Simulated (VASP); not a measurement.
# Te2Mo2Pt (P4/mmm) in VASP: further runs

Te2Mo2Pt is run at these levels: PBE; tasks: single point.

Everything below comes from runs of VASP 6.6.1. Logs are shortened: lines on timing, memory, paths and dates and some standing lists are left out, and cuts for length are marked.

## Step 1: The cell of the first run

It takes space group P4/mmm (No. 123, tetragonal). Conventional cell: a = 5.143 Å, b = 5.143 Å, c = 5.118 Å, α = 90.00°, β = 90.00°, γ = 90.00°. Within 3.4 Å of Te (site symmetry mmm) lie 2 Mo at 2.56 Å and 2 Pt at 2.57 Å. Mo (site symmetry mmm) has 2 Te at 2.56 Å within 3.4 Å. Pt (site symmetry 4/mmm) has 4 Te at 2.57 Å within 3.4 Å.

The cell was generated, and may not be a known phase.

## Step 2: Single point, PBE

Input file INCAR:

```
  ALGO = Normal
  EDIFF = 1E-6
  ENCUT = 500
  GGA = PE
  GGA_COMPAT = False
  ISIF = 2
  ISMEAR = 0
  LASPH = True
  LCHARG = False
  LREAL = False
  LWAVE = False
  NBANDS = 33
  NELM = 120
  PREC = Accurate
  SIGMA = 0.2
```

Input file KPOINTS:

```
k-points
0
Gamma
  3 3 4
```

Input file POSCAR:

```
Te2Mo2Pt
1.0
    5.1429273872      0.0000000000      0.0000000000
    0.0000000000      5.1429273872      0.0000000000
    0.0000000000      0.0000000000      5.1175112126
Te Mo Pt
2 2 1
Direct
    0.0000000000      0.5000000000      0.0000000000
    0.5000000000      0.0000000000      0.0000000000
    0.0000000000      0.5000000000      0.5000000000
    0.5000000000      0.0000000000      0.5000000000
    0.0000000000      0.0000000000      0.0000000000
```

Potentials or basis: VASP PAW PBE potentials, release 64 (Te, Mo_sv, Pt).

Command:

```bash
> cat potpaw_PBE.64/Te/POTCAR potpaw_PBE.64/Mo_sv/POTCAR potpaw_PBE.64/Pt/POTCAR > POTCAR
> mpirun -np 1 vasp_std > vasp.out
```

OUTCAR:

```text
EDIFF = 1E-6
   ENCUT = 500
   GGA = PE
   ISIF = 2
   ISMEAR = 0
   LASPH = True
   LREAL = False
   NELM = 120
   PREC = Accurate

 ion  position               nearest neighbor table
   1  0.000  0.500  0.000-   3 2.56   3 2.56   5 2.57   5 2.57   2 3.64   2 3.64   2 3.64   2 3.64

   2  0.500  0.000  0.000-   4 2.56   4 2.56   5 2.57   5 2.57   1 3.64   1 3.64   1 3.64   1 3.64

   3  0.000  0.500  0.500-   1 2.56   1 2.56
   4  0.500  0.000  0.500-   2 2.56   2 2.56
   5  0.000  0.000  0.000-   1 2.57   2 2.57   1 2.57   2 2.57

  LATTYP: Found a simple tetragonal cell.
 ALAT       =     5.1429273872
 C/A-ratio  =     0.9950580336

  Lattice vectors:

 A1 = (   5.1429273872,   0.0000000000,   0.0000000000)
 A2 = (   0.0000000000,   5.1429273872,   0.0000000000)
 A3 = (   0.0000000000,   0.0000000000,   5.1175112126)

Analysis of symmetry for initial positions (statically):
=====================================================================
 Subroutine PRICEL returns:
 Original cell was already a primitive cell.

 Routine SETGRP: Setting up the symmetry group for a
 simple tetragonal supercell.

 Subroutine GETGRP returns: Found 16 space group operations
 (whereof 16 operations were pure point group operations)
 out of a pool of 16 trial point group operations.

The static configuration has the point symmetry D_4h.

Analysis of symmetry for dynamics (positions and initial velocities):
=====================================================================
 Subroutine PRICEL returns:
 Original cell was already a primitive cell.

 Routine SETGRP: Setting up the symmetry group for a
 simple tetragonal supercell.

 Subroutine GETGRP returns: Found 16 space group operations
 (whereof 16 operations were pure point group operations)
 out of a pool of 16 trial point group operations.

The dynamic configuration has the point symmetry D_4h.

 Subroutine INISYM returns: Found 16 space group operations
 (whereof 16 operations are pure point group operations),
 and found     1 'primitive' translations

----------------------------------------------------------------------------------------

                                     Primitive cell

  volume of cell :     135.3566

  direct lattice vectors                    reciprocal lattice vectors
     5.142927387  0.000000000  0.000000000     0.194441789  0.000000000  0.000000000
     0.000000000  5.142927387  0.000000000     0.000000000  0.194441789  0.000000000
     0.000000000  0.000000000  5.117511213     0.000000000  0.000000000  0.195407486

  length of vectors
     5.142927387  5.142927387  5.117511213     0.194441789  0.194441789  0.195407486

  position of ions in fractional coordinates (direct lattice)
     0.000000000  0.500000000  0.000000000
     0.500000000  0.000000000  0.000000000
     0.000000000  0.500000000  0.500000000
     0.500000000  0.000000000  0.500000000
     0.000000000  0.000000000  0.000000000

  ion indices of the primitive-cell ions
   primitive index   ion index
                 1           1
                 2           2
                 3           3
                 4           4
                 5           5

----------------------------------------------------------------------------------------

 KPOINTS: k-points

Automatic generation of k-mesh.
 Grid dimensions read from file:
 generate k-points for:    3    3    4

 Generating k-lattice:

  Cartesian coordinates                     Fractional coordinates (reciprocal lattice)
     0.064813930  0.000000000  0.000000000     0.333333333  0.000000000  0.000000000
     0.000000000  0.064813930  0.000000000     0.000000000  0.333333333  0.000000000
     0.000000000  0.000000000  0.048851871     0.000000000  0.000000000  0.250000000

  Length of vectors
     0.064813930  0.064813930  0.048851871

  Shift w.r.t. Gamma in fractional coordinates (k-lattice)
     0.000000000  0.000000000  0.000000000

 Subroutine IBZKPT returns following result:
 ===========================================

 Found      9 irreducible k-points:

 Following reciprocal coordinates:
            Coordinates               Weight
  0.000000  0.000000  0.000000      1.000000
  0.333333  0.000000  0.000000      4.000000
  0.333333  0.333333  0.000000      4.000000
  0.000000  0.000000  0.250000      2.000000
  0.333333  0.000000  0.250000      8.000000
  0.333333  0.333333  0.250000      8.000000
  0.000000  0.000000  0.500000      1.000000
  0.333333  0.000000  0.500000      4.000000
  0.333333  0.333333  0.500000      4.000000
   k-points           NKPTS =      9   k-points in BZ     NKDIM =      9   number of bands    NBANDS=     33
   number of dos      NEDOS =    301   number of ions     NIONS =      5
   total plane-waves  NPLWV =  64000
   dimension x,y,z NGX =    40 NGY =   40 NGZ =   40
   dimension x,y,z NGXF=    80 NGYF=   80 NGZF=   80
   ions per type =               2   2   1
   NGX,Y,Z   is equivalent  to a cutoff of  12.93, 12.93, 12.99 a.u.
   NGXF,Y,Z  is equivalent  to a cutoff of  25.86, 25.86, 25.99 a.u.
 SYSTEM =  unknown system
   PREC   = accura    normal or accurate (medium, high low for compatibility)
   ISTART =      0    job   : 0-new  1-cont  2-samecut
   ICHARG =      2    charge: 1-file 2-atom 10-const
   ISPIN  =      1    spin polarized calculation?
   LNONCOLLINEAR =      F non collinear calculations
   LSORBIT =      F    spin-orbit coupling
   LASPH  =      T    aspherical Exc in radial PAW
   ENCUT  =  500.0 eV  36.75 Ry    6.06 a.u.   9.38  9.38  9.33*2*pi/ulx,y,z
   NELM   =    120;   NELMIN=  2; NELMDL= -5     # of ELM steps
   EDIFF  = 0.1E-05   stopping-criterion for ELM
   LREAL  =      F    real-space projection
   EDIFFG = 0.1E-04   stopping-criterion for IOM
   NSW    =      0    number of steps for IOM
   IBRION =     -1    ionic relax: 0-MD 1-quasi-New 2-CG
   NFREE  =      0    steps in history (QN), initial steepest desc. (CG)
   ISIF   =      2    stress and relaxation
   ISYM   =      2    0-nonsym 1-usesym 2-fastsym
   POTIM  = 0.5000    time-step for ionic-motion
   TEBEG  =    0.0;   TEEND  =   0.0 temperature during run
   PSTRESS=    0.0 pullay stress
   NELECT =      50.0000    total number of electrons
   NUPDOWN=      -1.0000    fix difference up-down
   EMIN   =  10.00;   EMAX   =-10.00  energy-range for DOS
   EFERMI =   0.00;   METHOD = LEGACY
   ISMEAR =     0;   SIGMA  =   0.20  broadening in eV -4-tet -1-fermi 0-gaus
   EFERMI_NEDOS =   21; number of points for ismear=-14 and -15
   IALGO  =     38    algorithm
   IMIX   =      4    mixing-type and parameters
     AMIX     =   0.40;   BMIX     =  1.00
     AMIX_MAG =   1.60;   BMIX_MAG =  1.00
  volume/ion in A,a.u.               =      27.07       182.69
  Fermi-wavevector in a.u.,A,eV,Ry     =   1.174640  2.219749 18.773051  1.379780
  Thomas-Fermi vector in A             =   2.311034
   LORBIT       =      0    0 simple, 1 ext, 2 COOP (PROOUT), +10 PAW based schemes
   GGA     = PE    functional components
   LHFCALC =     F    Hartree Fock is set to
   AEXX    =    0.0000 exact exchange contribution
   IVDW    =     0    specifies the selected vdW correction
   LEPSILON=     F    determine dielectric tensor
   LRPA    =     F    only Hartree local field effects (RPA)
 non-spin polarized calculation
 Gauss-broadening in eV      SIGMA  =   0.20
  energy-cutoff  :      500.00
  volume of cell :      135.36
 maximum number of plane-waves:      3455
 NGX is ok and might be reduce to    40

 number of electron      49.9999989 magnetization

 Free energy of the ion-electron system (eV)
  ---------------------------------------------------
  ext. energy  EPLUGINS =         0.00000000
  ---------------------------------------------------
  free energy    TOTEN  =       -27.08958299 eV

  energy without entropy =      -26.93865396  energy(sigma->0) =      -27.01411848

 E-fermi :   6.4379     XC(G=0): -10.0435

 val. band max:        6.4335919340   @ k =   0.3333   0.0000   0.0000
 cond. band min:       6.4601377778   @ k =   0.3333   0.0000   0.0000
 fundamental gap:      0.0265458437
 Fermi energy:         6.4379090902

 k-point     1 :       0.0000    0.0000    0.0000
  band No.  band energies     occupation
      1     -54.5999      2.00000
      2     -54.5951      2.00000
      3     -28.7405      2.00000
      4     -28.7319      2.00000
      5     -28.7014      2.00000
      6     -28.7014      2.00000
[... 25 lines left out ...]
     32       7.9159      0.00000
     33       8.7158      0.00000

 k-point     2 :       0.3333    0.0000    0.0000
  band No.  band energies     occupation
      1     -54.5987      2.00000
      2     -54.5963      2.00000
      3     -28.7383      2.00000
      4     -28.7340      2.00000
      5     -28.6973      2.00000
      6     -28.6969      2.00000
[... 25 lines left out ...]
     32       8.3616      0.00000
     33       9.4214      0.00000

 k-point     3 :       0.3333    0.3333    0.0000
  band No.  band energies     occupation
      1     -54.5981      2.00000
      2     -54.5969      2.00000
      3     -28.7372      2.00000
      4     -28.7351      2.00000
      5     -28.7148      2.00000
      6     -28.6772      2.00000
[... 25 lines left out ...]
     32       9.2690      0.00000
     33      10.1818      0.00000

 k-point     4 :       0.0000    0.0000    0.2500
  band No.  band energies     occupation
      1     -54.6003      2.00000
      2     -54.5955      2.00000
      3     -28.7374      2.00000
      4     -28.7286      2.00000
      5     -28.7011      2.00000
      6     -28.7011      2.00000
[... 133 lines left out ...]
     32       9.5117      0.00000
     33       9.7816      0.00000

 k-point     8 :       0.3333    0.0000    0.5000
  band No.  band energies     occupation
      1     -54.5994      2.00000
      2     -54.5970      2.00000
      3     -28.7320      2.00000
      4     -28.7275      2.00000
      5     -28.6966      2.00000
      6     -28.6963      2.00000
[... 25 lines left out ...]
     32      10.3897      0.00000
     33      10.9536      0.00000

 k-point     9 :       0.3333    0.3333    0.5000
  band No.  band energies     occupation
      1     -54.5988      2.00000
      2     -54.5976      2.00000
      3     -28.7308      2.00000
      4     -28.7286      2.00000
      5     -28.7141      2.00000
      6     -28.6765      2.00000
[... 25 lines left out ...]
     32       9.9456      0.00000
     33      10.0764      0.00000

------------------------ aborting loop because EDIFF is reached ----------------------------------------

  FORCE on cell =-STRESS in cart. coord.  units (eV):
  Direction    XX          YY          ZZ          XY          YZ          ZX
  --------------------------------------------------------------------------------------
  -------------------------------------------------------------------------------------
  Total       -0.0819501     -0.0819501      0.0445425      0.0000000      0.0000000      0.0000000
  in kB       -0.9700192     -0.9700192      0.5272362      0.0000000      0.0000000      0.0000000
  external PRESSURE =      -0.4709341 kB  Pullay stress =       0.0000000 kB

 VOLUME and BASIS-vectors are now :
 -----------------------------------------------------------------------------
  energy-cutoff  :      500.00
  volume of cell :      135.36
      direct lattice vectors                 reciprocal lattice vectors
     5.142927387  0.000000000  0.000000000     0.194441789  0.000000000  0.000000000
     0.000000000  5.142927387  0.000000000     0.000000000  0.194441789  0.000000000
     0.000000000  0.000000000  5.117511213     0.000000000  0.000000000  0.195407486

 POSITION                                       TOTAL-FORCE (eV/Angst)
 -----------------------------------------------------------------------------------
      0.00000      2.57146      0.00000         0.000000      0.000000      0.000000
      2.57146      0.00000      0.00000         0.000000      0.000000      0.000000
      0.00000      2.57146      2.55876         0.000000      0.000000      0.000000
      2.57146      0.00000      2.55876         0.000000      0.000000      0.000000
      0.00000      0.00000      0.00000         0.000000      0.000000      0.000000
 -----------------------------------------------------------------------------------
    total drift:                               -0.000000      0.000000     -0.000000

  FREE ENERGIE OF THE ION-ELECTRON SYSTEM (eV)
  ---------------------------------------------------
  free  energy   TOTEN  =       -27.0895829933 eV

  energy  without entropy=      -26.9386539614  energy(sigma->0) =      -27.01411848
```

Wall time 38 s (1 thread of Intel Xeon (Emerald Rapids), shared host); peak memory 0.25 GiB.

What came out:

```
Free energy            : -27.0896 eV
Pressure               : 0.0 GPa
Band gap on the k mesh : zero (bands 25 and 26 overlap by 0.88 eV)
```

Caveat: the k points lie up to 0.41 Å⁻¹ apart, too coarse for converged energies and pressures of a metal; spin-orbit coupling is left out, which moves the levels of the heavy elements.

## Step 3: Single point, PBE

This run uses another cell than the first one, of 25.73 Å³/atom.

Input file INCAR:

```
PREC = Accurate
ENCUT = 500
EDIFF = 1E-6
ISMEAR = 0
SIGMA = 0.2
LREAL = False
LASPH = True
NELM = 120
ALGO = Normal
ISIF = 2
LWAVE = False
LCHARG = False
GGA = PE
NBANDS = 33
GGA_COMPAT = False
```

Input file KPOINTS:

```
regular mesh
0
Gamma
  3 3 3
```

Input file POSCAR:

```
Te2Mo2Pt
1.0
    5.1749766294      0.0000000000      0.0000000000
    0.0000000000      5.1749766294      0.0000000000
    0.0000000000      0.0000000000      4.8034715213
Te Mo Pt
2 2 1
Direct
    0.5000000000      0.0000000000      0.5000000000
    0.0000000000      0.5000000000      0.5000000000
    0.5000000000      0.5000000000      0.0000000000
    0.0000000000      0.0000000000      0.0000000000
    0.0000000000      0.0000000000      0.5000000000
```

Potentials or basis: VASP PAW PBE potentials, release 64 (Te, Mo_sv, Pt).

Command:

```bash
> cat potpaw_PBE.64/Te/POTCAR potpaw_PBE.64/Mo_sv/POTCAR potpaw_PBE.64/Pt/POTCAR > POTCAR
> mpirun -np 1 vasp_std > vasp.out
```

Run time: 35 s. Hardware: 1 thread of Intel Xeon 8481C, shared host; peak memory 0.24 GiB.

Results (log left out):

```yaml
Free_energy: -25.7846 eV
Pressure: -0.5 GPa
Band_gap_on_the_k_mesh: zero (bands 25 and 26 overlap by 0.91 eV)
```

Stress tensor (GPa, compression positive):
```
-0.57  0.00  0.00
 0.00 -0.57  0.00
 0.00  0.00 -0.26
```

Levels at points of the mesh, in eV from the Fermi level:
| k point | band 21 | band 22 | band 23 | band 24 | band 25 | band 26 | band 27 | band 28 | band 29 | band 30 |
| --- | --- | --- | --- | --- | --- | --- | --- | --- | --- | --- |
| (0.00, 0.00, 0.00) | -1.08 | -1.08 | -0.86 | -0.75 | -0.75 | -0.30 | -0.30 | 0.54 | 0.66 | 1.16 |

Caveat: the k points lie up to 0.44 Å⁻¹ apart, too coarse for converged energies and pressures of a metal; spin-orbit coupling is left out, which moves the levels of the heavy elements.

The gap in the log of VASP goes by the Fermi energy; the results here count the filled bands.